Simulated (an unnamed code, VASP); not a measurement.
This is a calculation of Ti3S2 for the unnamed code.

File input.yaml:

```yaml
crystal:
  lattice:
    - [2.7131139241, 1.5664170544, 3.2376184047]
    - [-2.7131139241, 1.5664170544, 3.2376184047]
    - [0.0, -3.1328341088, 3.2376184047]
  atoms:
    - { symbol: Ti, position: [0.0, 0.335655, 0.664345] }
    - { symbol: Ti, position: [0.664345, 0.0, 0.335655] }
    - { symbol: Ti, position: [0.335655, 0.664345, 0.0] }
    - { symbol: S, position: [0.167839, 0.167839, 0.167839] }
    - { symbol: S, position: [0.832161, 0.832161, 0.832161] }
hamiltonian:
  xc: pbesol
  pseudopotentials: { kind: paw }
kpoints:
  mp_grid: { grid: [6, 6, 6] }
scf:
  occupations: { method: fermi_dirac, width: 0.05 }
output:
  forces: true
  stress: true
  eigenvalues: true
relax:
  f_tol: 0.01
  max_steps: 40
  cell: { stress_tol: 0.05 }
```

Potentials or basis: unnamed-code PAW.

Run with:

```sh
$ dft run input.yaml --threads 2 --pin off --max-ram 5632MiB --backend cpu --events-out ev --progress --plain --runs-dir out
```

Set up the same calculation for VASP 6.6.1. Potentials there: VASP PAW PBE potentials, release 64 (Ti_sv, S).

As run (the cutoff follows the program's own potentials):

File INCAR:

```
PREC = Accurate
ENCUT = 600
EDIFF = 1E-6
ISMEAR = -1
SIGMA = 0.05
LREAL = F
LASPH = T
NELM = 60
ALGO = Normal
ISIF = 3
LWAVE = F
LCHARG = F
GGA = PS
IBRION = 2
NSW = 60
EDIFFG = -0.01
```

Contents of KPOINTS:

```
regular mesh
0
Gamma
  6 6 6
```

File POSCAR:

```
Ti3S2
1.0
    2.7131139241      1.5664170544      3.2376184047
   -2.7131139241      1.5664170544      3.2376184047
    0.0000000000     -3.1328341088      3.2376184047
Ti S
3 2
Direct
    0.0000000000      0.3356550000      0.6643450000
    0.6643450000      0.0000000000      0.3356550000
    0.3356550000      0.6643450000      0.0000000000
    0.1678390000      0.1678390000      0.1678390000
    0.8321610000      0.8321610000      0.8321610000
```

Potentials or basis: VASP PAW PBE potentials, release 64 (Ti_sv, S).

The run is started by

```bash
$ cat potpaw_PBE.64/Ti_sv/POTCAR potpaw_PBE.64/S/POTCAR > POTCAR
$ mpirun -np 1 vasp_std > vasp.out
```

Both were run:

|  | VASP | unnamed code | unnamed code less VASP |
| --- | --- | --- | --- |
| gap on the k mesh at the Fermi level, each at its own relaxed structure (eV) | none | none | - |
| relaxed volume (Å³/atom) | 15.96 | 15.95 | -0.018 |
| relaxed length of the cell vector where the two differ most in proportion (Å) | 4.456 | 4.453 | -0.0028 |

VASP's potentials were made for PBE, not for PBEsol. A gap of «none» marks a metal or a gap that the smearing closes.

Noted on the unnamed code's run: the plane-wave basis is chosen anew once the cell has moved, so the energies of steps on either side of that aren't comparable.

How long it took:

|  | unnamed code | VASP |
| --- | --- | --- |
| wall time | 25 s | not given |
| run on | 2 threads | 1 core |
| processor | Arm Neoverse V2 | Intel Xeon 6975P-C (Granite Rapids) |
| launch command | `dft run input.yaml --threads 2 --pin off --max-ram 5632MiB --backend cpu --events-out ev --progress --plain --runs-dir out` | `mpirun -np 1 vasp_std > vasp.out` |

Each run was timed once on a shared host, so it is rough. The unnamed code's time covers its whole relaxation, of 6 steps. The unnamed code was a development build. These times show the scale of the cost.
